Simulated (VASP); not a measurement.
Sr, 2 atoms in the cell. It takes space group P6_3/mmc (No. 194, hexagonal). The conventional cell has a = 4.245 Å, b = 4.245 Å, c = 7.156 Å, α = 90.00°, β = 90.00°, γ = 120.00°. Within 5.6 Å of Sr (site symmetry -6m2) lie 12 Sr at 4.25 to 4.34 Å. This isn't the form of Sr at room conditions, which is fcc. This cell differs from its parent crystal: strain -0.015 along x and y, +0.015 along z.

```yaml
Program: VASP 6.6.1
Task: single point
Functional: r2SCAN
Potentials_or_basis: VASP PAW PBE potentials, release 64 (Sr_sv)
Cutoff: 520 eV
k_mesh: 12 × 12 × 8
Occupations: gaussian, width 0.15 eV
Spin: no spin polarisation
Dipole_correction: no
Further_INCAR_settings: ALGO = Normal; EDIFF = 1e-07; NBANDS = 17
```

Potentials or basis: VASP PAW PBE potentials, release 64 (Sr_sv).

Launch:

```bash
$ cat potpaw_PBE.64/Sr_sv/POTCAR > POTCAR
$ cp INCAR.step1 INCAR
$ mpirun -np 1 vasp_std > vasp.out
$ cp INCAR.step2 INCAR
$ mpirun -np 1 vasp_std > vasp.out
```

Hardware: 1 thread of AMD EPYC 9R45 96-Core Processor (Zen 5), on a shared host.

Problem. Estimate the wall time of this run.

Solution. Run time: 6.1 min on 1 thread of AMD EPYC 9R45 96-Core Processor (Zen 5) (shared host), peak memory 0.31 GiB. Counts: k points 95.
